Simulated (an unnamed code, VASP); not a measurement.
One calculation of ZnS, two programs

INCAR

```
SYSTEM = ZnS
PREC     = Accurate       ! precision mode
ENCUT    = 520            ! plane-wave cutoff, eV
EDIFF    = 1E-7           ! SCF threshold, eV
ISMEAR   = -1             ! smearing method
SIGMA    = 0.02           ! smearing width, eV
LREAL    = .FALSE.        ! projectors in reciprocal space
LASPH    = .TRUE.         ! aspherical terms in the spheres
NELM     = 100            ! most SCF steps
ALGO     = Normal         ! electronic algorithm
ISIF     = 2              ! what is computed and relaxed
LWAVE    = .FALSE.        ! write WAVECAR
LCHARG   = .TRUE.         ! write CHGCAR
GGA      = PE             ! functional
LELF     = .TRUE.         ! ELF
LVHAR    = .TRUE.       
NBANDS   = 26             ! bands
```

KPOINTS

```
regular mesh
0
G
  12 12 6
  0 0 0
```

File POSCAR:

```
ZnS
1.0
    3.8109987816      0.0000000000      0.0000000000
   -1.9054993908      3.3004217586      0.0000000000
    0.0000000000      0.0000000000      6.2340000000
Zn S
2 2
Direct
    0.1758942906      0.6666666667     -0.0481231954
    0.6666666667      0.3333333333      0.5000000000
    0.3333333333      0.6666666667      0.3850000000
    0.6666666667      0.3333333333      0.8850000000
```

Input for the unnamed code:

```yaml
crystal:
  lattice:
    - [3.8109987816, 0.0, 0.0]
    - [-1.9054993908, 3.3004217586, 0.0]
    - [0.0, 0.0, 6.234]
  atoms:
    - { symbol: Zn, position: [0.1758942906, 0.6666666667, -0.0481231954] }
    - { symbol: Zn, position: [0.6666666667, 0.3333333333, 0.5] }
    - { symbol: S, position: [0.3333333333, 0.6666666667, 0.385] }
    - { symbol: S, position: [0.6666666667, 0.3333333333, 0.885] }
basis:
  ecutwfc: 420
kpoints:
  mp_grid: { grid: [12, 12, 6] }
hamiltonian:
  xc: pbe
scf:
  occupations: { method: fermi_dirac, width: 0.02 }
output:
  forces: true
  stress: true
  eigenvalues: true
```

Alike in both runs: task single point; functional PBE; k mesh 12 × 12 × 6; occupations fermi-dirac, width 0.02 eV; no spin polarisation.

|  | VASP | unnamed code |
| --- | --- | --- |
| version | VASP 6.6.1 | unnamed code |
| potentials or method | VASP PAW PBE potentials, release 64 (Zn, S) | scalar-relativistic, plane waves, PAW |
| plane-wave cutoff (eV) | 520 | 420 |
| valence electrons in the cell | 36 | 36 |

The unnamed code gave:

```
gap on the k mesh at the Fermi level (eV)                     : 2.05
least direct gap on the mesh (eV)                             : 2.05
pressure (GPa)                                                : 15.7
traceless stress, the component that is largest in VASP (GPa) : 20.59
rms of the force components (eV/Å)                            : 5.375
```

Question: Estimate VASP's values.

Answer: gap on the k mesh at the Fermi level (eV): 2.06; least direct gap on the mesh (eV): 2.06; pressure (GPa): 16.1; traceless stress, the component that is largest in VASP (GPa): 20.94; rms of the force components (eV/Å): 5.449.

Atom by atom the forces differ by 0.075 eV/Å (rms over components).

How long it took:

- unnamed code: 32 s of wall time on 1 thread of an Intel Xeon 6975P-C (Granite Rapids), started by `dft run input.yaml --threads 1 --pin off --max-ram 2560MiB --backend cpu --events-out ev --progress --plain --runs-dir out`.

Each time is that of a single run on a host shared with other jobs, which can slow it. A time includes anything else that the run computed. The unnamed code was a development build.
